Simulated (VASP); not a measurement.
# Si16B (a cell with a defect) in VASP: single point with PBE

Aim: the single point of Si16B (a cell with a defect) with PBE.

All numbers are computed with VASP 6.6.1; they aren't measurements. Logs are shortened: lines on timing, memory, paths and dates and some standing lists are left out, and cuts for length are marked.

## Step 1: The cell of the first run

The cell holds a defect, 17 atoms: a = 7.679 Å, b = 7.679 Å, c = 7.679 Å, α = 60.00°, β = 60.00°, γ = 60.00°.

## Step 2: Single point, PBE, collinear spin, zero start

Contents of INCAR:

```
PREC = Accurate
ENCUT = 520
EDIFF = 1E-6
ISMEAR = -1
SIGMA = 0.05
LREAL = Auto
LASPH = True
NELM = 150
ALGO = Normal
ISIF = 2
LWAVE = False
LCHARG = True
ISPIN = 2
MAGMOM = 0 0 0 0 0 0 0 0 0 0 0 0 0 0 0 0 0
LORBIT = 11
GGA = PE
LELF = True
LVHAR = True
NBANDS = 52
```

Contents of KPOINTS:

```
regular mesh
0
Gamma
  2 2 2
```

Contents of POSCAR:

```
Si16B
1.0
    0.0000000000      5.4300000000      5.4300000000
    5.4300000000      0.0000000000      5.4300000000
    5.4300000000      5.4300000000      0.0000000000
Si B
16 1
Direct
    0.0089502762      0.0088766114     -0.0076058932
    0.1219152855      0.1210313076      0.1355432781
   -0.0093001842     -0.0101473297      0.5095948435
    0.1207274401      0.1204696133      0.6230478821
   -0.0044475138      0.4943001842      0.0049447514
    0.1222283610      0.6127255985      0.1327992634
   -0.0015745856      0.4944475138      0.5061418048
    0.1236187845      0.6158839779      0.6320165746
    0.4954235727     -0.0049447514      0.0054051565
    0.6115653775      0.1247329650      0.1326335175
    0.4948066298     -0.0016022099      0.5061325967
    0.6168047882      0.1232872928      0.6321823204
    0.5052394107      0.5078545120     -0.0086832413
    0.6243370166      0.6238581952      0.1308011050
    0.4971454880      0.4968139963      0.5030202578
    0.6272099448      0.6272651934      0.6146316759
    0.8140699816      0.8165930018      0.1984162063
```

Potentials or basis: VASP PAW PBE potentials, release 64 (Si, B).

Launch:

```sh
$ cat potpaw_PBE.64/Si/POTCAR potpaw_PBE.64/B/POTCAR > POTCAR
$ mpirun -np 1 vasp_std > vasp.out
```

OUTCAR:

```text
PREC = Accurate
   ENCUT = 520
   EDIFF = 1E-6
   ISMEAR = -1
   LREAL = Auto
   LASPH = True
   NELM = 150
   ISIF = 2
   ISPIN = 2
   LORBIT = 11
   GGA = PE

 ion  position               nearest neighbor table
   1  0.009  0.009  0.992-  17 2.10   2 2.31   4 2.32   6 2.49  10 2.49
   2  0.122  0.121  0.136-   1 2.31   5 2.34   9 2.34   3 2.35
   3  0.991  0.990  0.510-  12 2.35   8 2.35   4 2.35   2 2.35
   4  0.121  0.120  0.623-   1 2.32   7 2.35  11 2.35   3 2.35
   5  0.996  0.494  0.005-  14 2.33   8 2.34   6 2.34   2 2.34
   6  0.122  0.613  0.133-  17 2.05   5 2.34   7 2.34  13 2.41   1 2.49
   7  0.998  0.494  0.506-  16 2.33   8 2.34   6 2.34   4 2.35
   8  0.124  0.616  0.632-   7 2.34   5 2.34  15 2.34   3 2.35
   9  0.495  0.995  0.005-  14 2.33  10 2.34  12 2.34   2 2.34
  10  0.612  0.125  0.133-  17 2.05   9 2.34  11 2.34  13 2.41   1 2.49
  11  0.495  0.998  0.506-  16 2.33  12 2.34  10 2.34   4 2.35
  12  0.617  0.123  0.632-  11 2.34   9 2.34  15 2.34   3 2.35
  13  0.505  0.508  0.991-  14 2.35  16 2.36   6 2.41  10 2.41
  14  0.624  0.624  0.131-   9 2.33   5 2.33  15 2.33  13 2.35
  15  0.497  0.497  0.503-  14 2.33  16 2.33  12 2.34   8 2.34
  16  0.627  0.627  0.615-  11 2.33   7 2.33  15 2.33  13 2.36
  17  0.814  0.817  0.198-  10 2.05   6 2.05   1 2.10

  LATTYP: Found a face centered cubic cell.
 ALAT       =    10.8600000000

  Lattice vectors:

 A1 = (   0.0000000000,   5.4300000000,   5.4300000000)
 A2 = (   5.4300000000,   0.0000000000,   5.4300000000)
 A3 = (   5.4300000000,   5.4300000000,   0.0000000000)

Analysis of symmetry for initial positions (statically):
=====================================================================
 Subroutine PRICEL returns:
 Original cell was already a primitive cell.

 Routine SETGRP: Setting up the symmetry group for a
 face centered cubic supercell.

 Subroutine GETGRP returns: Found  1 space group operations
 (whereof  1 operations were pure point group operations)
 out of a pool of 48 trial point group operations.

The static configuration has the point symmetry C_1 .

Analysis of symmetry for dynamics (positions and initial velocities):
=====================================================================
 Subroutine PRICEL returns:
 Original cell was already a primitive cell.

 Routine SETGRP: Setting up the symmetry group for a
 face centered cubic supercell.

 Subroutine GETGRP returns: Found  1 space group operations
 (whereof  1 operations were pure point group operations)
 out of a pool of 48 trial point group operations.

The dynamic configuration has the point symmetry C_1 .

Analysis of structural, dynamic, and magnetic symmetry:
=====================================================================
 Subroutine PRICEL returns:
 Original cell was already a primitive cell.

 Routine SETGRP: Setting up the symmetry group for a
 face centered cubic supercell.

 Subroutine GETGRP returns: Found  1 space group operations
 (whereof  1 operations were pure point group operations)
 out of a pool of 48 trial point group operations.

The overall configuration has the point symmetry C_1 .

 Subroutine INISYM returns: Found  1 space group operations
 (whereof  1 operations are pure point group operations),
 and found     1 'primitive' translations

----------------------------------------------------------------------------------------

                                     Primitive cell

  volume of cell :     320.2060

  direct lattice vectors                    reciprocal lattice vectors
     0.000000000  5.430000000  5.430000000    -0.092081031  0.092081031  0.092081031
     5.430000000  0.000000000  5.430000000     0.092081031 -0.092081031  0.092081031
     5.430000000  5.430000000  0.000000000     0.092081031  0.092081031 -0.092081031

  length of vectors
     7.679179644  7.679179644  7.679179644     0.159489025  0.159489025  0.159489025

  position of ions in fractional coordinates (direct lattice)
     0.008950276  0.008876611  0.992394107
     0.121915286  0.121031308  0.135543278
     0.990699816  0.989852670  0.509594843
     0.120727440  0.120469613  0.623047882
     0.995552486  0.494300184  0.004944751
     0.122228361  0.612725598  0.132799263
[... 9 lines left out ...]
     0.627209945  0.627265193  0.614631676
     0.814069982  0.816593002  0.198416206

  ion indices of the primitive-cell ions
   primitive index   ion index
                 1           1
                 2           2
                 3           3
                 4           4
                 5           5
                 6           6
[... 9 lines left out ...]
                16          16
                17          17

----------------------------------------------------------------------------------------

 KPOINTS: regular mesh

Automatic generation of k-mesh.
 Grid dimensions read from file:
 generate k-points for:    2    2    2

 Generating k-lattice:

  Cartesian coordinates                     Fractional coordinates (reciprocal lattice)
    -0.046040516  0.046040516  0.046040516     0.500000000  0.000000000  0.000000000
     0.046040516 -0.046040516  0.046040516     0.000000000  0.500000000  0.000000000
     0.046040516  0.046040516 -0.046040516     0.000000000  0.000000000  0.500000000

  Length of vectors
     0.079744512  0.079744512  0.079744512

  Shift w.r.t. Gamma in fractional coordinates (k-lattice)
     0.000000000  0.000000000  0.000000000

 Subroutine IBZKPT returns following result:
 ===========================================

 Found      8 irreducible k-points:

 Following reciprocal coordinates:
            Coordinates               Weight
  0.000000  0.000000  0.000000      1.000000
  0.500000  0.000000  0.000000      1.000000
  0.000000  0.500000  0.000000      1.000000
  0.000000  0.000000  0.500000      1.000000
  0.500000  0.500000  0.500000      1.000000
  0.500000  0.500000  0.000000      1.000000
  0.000000  0.500000  0.500000      1.000000
  0.500000  0.000000  0.500000      1.000000
   k-points           NKPTS =      8   k-points in BZ     NKDIM =      8   number of bands    NBANDS=     52
   number of dos      NEDOS =    301   number of ions     NIONS =     17
   total plane-waves  NPLWV = 216000
   dimension x,y,z NGX =    60 NGY =   60 NGZ =   60
   dimension x,y,z NGXF=   120 NGYF=  120 NGZF=  120
   ions per type =              16   1
   NGX,Y,Z   is equivalent  to a cutoff of  12.99, 12.99, 12.99 a.u.
   NGXF,Y,Z  is equivalent  to a cutoff of  25.98, 25.98, 25.98 a.u.
 SYSTEM =  unknown system
   PREC   = accura    normal or accurate (medium, high low for compatibility)
   ISTART =      0    job   : 0-new  1-cont  2-samecut
   ICHARG =      2    charge: 1-file 2-atom 10-const
   ISPIN  =      2    spin polarized calculation?
   LNONCOLLINEAR =      F non collinear calculations
   LSORBIT =      F    spin-orbit coupling
   LASPH  =      T    aspherical Exc in radial PAW
   ENCUT  =  520.0 eV  38.22 Ry    6.18 a.u.  14.28 14.28 14.28*2*pi/ulx,y,z
   NELM   =    150;   NELMIN=  2; NELMDL= -5     # of ELM steps
   EDIFF  = 0.1E-05   stopping-criterion for ELM
   LREAL  =      T    real-space projection
   EDIFFG = 0.1E-04   stopping-criterion for IOM
   NSW    =      0    number of steps for IOM
   IBRION =     -1    ionic relax: 0-MD 1-quasi-New 2-CG
   NFREE  =      0    steps in history (QN), initial steepest desc. (CG)
   ISIF   =      2    stress and relaxation
   ISYM   =      2    0-nonsym 1-usesym 2-fastsym
   POTIM  = 0.5000    time-step for ionic-motion
   TEBEG  =    0.0;   TEEND  =   0.0 temperature during run
   PSTRESS=    0.0 pullay stress
   NELECT =      67.0000    total number of electrons
   NUPDOWN=      -1.0000    fix difference up-down
   EMIN   =  10.00;   EMAX   =-10.00  energy-range for DOS
   EFERMI =   0.00;   METHOD = LEGACY
   ISMEAR =    -1;   SIGMA  =   0.05  broadening in eV -4-tet -1-fermi 0-gaus
   EFERMI_NEDOS =   21; number of points for ismear=-14 and -15
   IALGO  =     38    algorithm
   IMIX   =      4    mixing-type and parameters
     AMIX     =   0.40;   BMIX     =  1.00
     AMIX_MAG =   1.60;   BMIX_MAG =  1.00
  volume/ion in A,a.u.               =      18.84       127.11
  Fermi-wavevector in a.u.,A,eV,Ry     =   0.971904  1.836632 12.852022  0.944597
  Thomas-Fermi vector in A             =   2.102159
   LORBIT       =     11    0 simple, 1 ext, 2 COOP (PROOUT), +10 PAW based schemes
   GGA     = PE    functional components
   LHFCALC =     F    Hartree Fock is set to
   AEXX    =    0.0000 exact exchange contribution
   IVDW    =     0    specifies the selected vdW correction
   LEPSILON=     F    determine dielectric tensor
   LRPA    =     F    only Hartree local field effects (RPA)
 spin polarized calculation
  energy-cutoff  :      520.00
  volume of cell :      320.21
 maximum number of plane-waves:      8646
 NGX is ok and might be reduce to    60

 number of electron      67.0000000 magnetization       0.0000013

 number of electron      67.0000000 magnetization      -0.0000014

 Free energy of the ion-electron system (eV)
  ---------------------------------------------------
  ext. energy  EPLUGINS =         0.00000000
  ---------------------------------------------------
  free energy    TOTEN  =       -88.68722193 eV

  energy without entropy =      -88.65104946  energy(sigma->0) =      -88.66913569

 E-fermi :   6.3694     XC(G=0):  -9.5701

 val. band max:        6.3287761444   @ k =   0.0000   0.5000   0.5000
 cond. band min:       6.4809987794   @ k =   0.0000   0.0000   0.0000
 fundamental gap:      0.1522226350
 Fermi energy:         6.3693940857

 spin component 1

 k-point     1 :       0.0000    0.0000    0.0000
  band No.  band energies     occupation
      1      -6.3183      1.00000
      2      -4.2759      1.00000
      3      -3.9215      1.00000
      4      -3.7228      1.00000
      5      -3.6496      1.00000
      6      -2.5224      1.00000
[... 37 lines left out ...]
     44       8.0713      0.00000
     45       8.3533      0.00000
[... 294 lines left out ...]
      4      -4.1030      1.00000
      5      -4.0638      1.00000
      6      -3.8538      1.00000
[... 37 lines left out ...]
     44       9.9877      0.00000
     45      10.1652      0.00000
 Fermi energy:         6.3693940857

 spin component 2

 k-point     1 :       0.0000    0.0000    0.0000
  band No.  band energies     occupation
      1      -6.3183      1.00000
      2      -4.2759      1.00000
      3      -3.9215      1.00000
      4      -3.7228      1.00000
      5      -3.6496      1.00000
      6      -2.5224      1.00000
[... 37 lines left out ...]
     44       8.0713      0.00000
     45       8.3533      0.00000
[... 294 lines left out ...]
      4      -4.1030      1.00000
      5      -4.0638      1.00000
      6      -3.8538      1.00000
[... 37 lines left out ...]
     44       9.9877      0.00000
     45      10.1652      0.00000
 [bands above 45 left out]

------------------------ aborting loop because EDIFF is reached ----------------------------------------

  FORCE on cell =-STRESS in cart. coord.  units (eV):
  Direction    XX          YY          ZZ          XY          YZ          ZX
  --------------------------------------------------------------------------------------
  -------------------------------------------------------------------------------------
  Total        5.8468861      5.8482730      8.9155938      1.7556553      0.1132844      0.1928751
  in kB       29.2553793     29.2623187     44.6099125      8.7845667      0.5668278      0.9650664
  external PRESSURE =      34.3758702 kB  Pullay stress =       0.0000000 kB

 VOLUME and BASIS-vectors are now :
 -----------------------------------------------------------------------------
  energy-cutoff  :      520.00
  volume of cell :      320.21
      direct lattice vectors                 reciprocal lattice vectors
     0.000000000  5.430000000  5.430000000    -0.092081031  0.092081031  0.092081031
     5.430000000  0.000000000  5.430000000     0.092081031 -0.092081031  0.092081031
     5.430000000  5.430000000  0.000000000     0.092081031  0.092081031 -0.092081031

 POSITION                                       TOTAL-FORCE (eV/Angst)
 -----------------------------------------------------------------------------------
      5.43690      5.43730      0.09680        -0.002380     -0.021887     -0.144182
      1.39320      1.39800      1.31920        -0.019048     -0.011046     -0.027978
      8.14200      8.14660     10.75440         0.010312      0.003418      0.044948
      4.03730      4.03870      1.30970         0.052127      0.060162     -0.018191
      2.71090      5.43270      8.08990        -0.042784      0.051595      0.015385
      4.04820      1.38480      3.99080         0.030900     -0.026634      0.043622
[... 9 lines left out ...]
      6.74350      6.74320      6.81180         0.012677      0.014367      0.001102
      5.51150      5.49780      8.85450        -0.033132     -0.029038      0.014599
 -----------------------------------------------------------------------------------
    total drift:                               -0.002914     -0.004122     -0.001863

  FREE ENERGIE OF THE ION-ELECTRON SYSTEM (eV)
  ---------------------------------------------------
  free  energy   TOTEN  =       -88.6872219264 eV

  energy  without entropy=      -88.6510494578  energy(sigma->0) =      -88.66913569

 total charge

# of ion       s       p       d       tot
------------------------------------------
    1        0.756   0.920   0.000   1.676
    2        0.748   0.958   0.000   1.705
    3        0.740   0.960   0.000   1.700
    4        0.751   0.951   0.000   1.702
    5        0.751   0.942   0.000   1.693
    6        0.742   0.934   0.000   1.676
[... 9 lines left out ...]
   16        0.743   0.946   0.000   1.689
   17        0.793   0.917   0.000   1.710
--------------------------------------------------
tot         12.753  16.026   0.000  28.780

 magnetization (x)

# of ion       s       p       d       tot
------------------------------------------
    1        0.000  -0.000   0.000  -0.000
    2        0.000   0.000   0.000   0.000
    3       -0.000  -0.000   0.000  -0.000
    4        0.000   0.000   0.000   0.000
    5        0.000   0.000   0.000   0.000
    6       -0.000   0.000   0.000   0.000
[... 9 lines left out ...]
   16       -0.000  -0.000   0.000  -0.000
   17        0.000   0.000   0.000   0.000
--------------------------------------------------
tot          0.000   0.000   0.000   0.000
```

It took 7 min on 1 thread of Intel Xeon Platinum 8488C (Sapphire Rapids), shared host; peak memory 0.7 GiB.

What came out:

```
Free energy                                           : -88.6872 eV
Pressure                                              : 3.4 GPa
Largest force                                         : 0.146 eV/Å
Net moment                                            : 0.00 μB per cell
Valence electrons inside the program's atomic spheres : Si 1.68, 1.71, 1.70, 1.69 (each value once); B 1.71
```

Forces on the atoms (eV/Å):
```
Si  -0.002 -0.022 -0.144
Si  -0.019 -0.011 -0.028
Si   0.010  0.003  0.045
Si   0.052  0.060 -0.018
Si  -0.043  0.052  0.015
Si   0.031 -0.027  0.044
Si  -0.038  0.008 -0.029
Si   0.012 -0.026  0.043
Si   0.050 -0.057  0.020
Si  -0.034  0.030  0.054
Si   0.019 -0.032 -0.013
Si  -0.030  0.005  0.018
Si  -0.001  0.019 -0.022
Si   0.006  0.000  0.013
Si   0.007  0.013 -0.014
Si   0.013  0.014  0.001
B   -0.033 -0.029  0.015
```

Stress tensor (GPa, compression positive):
```
2.93 0.88 0.10
0.88 2.93 0.06
0.10 0.06 4.46
```

Caveat: the k points lie up to 0.50 Å⁻¹ apart; no moment was typed at the start, so none could form.
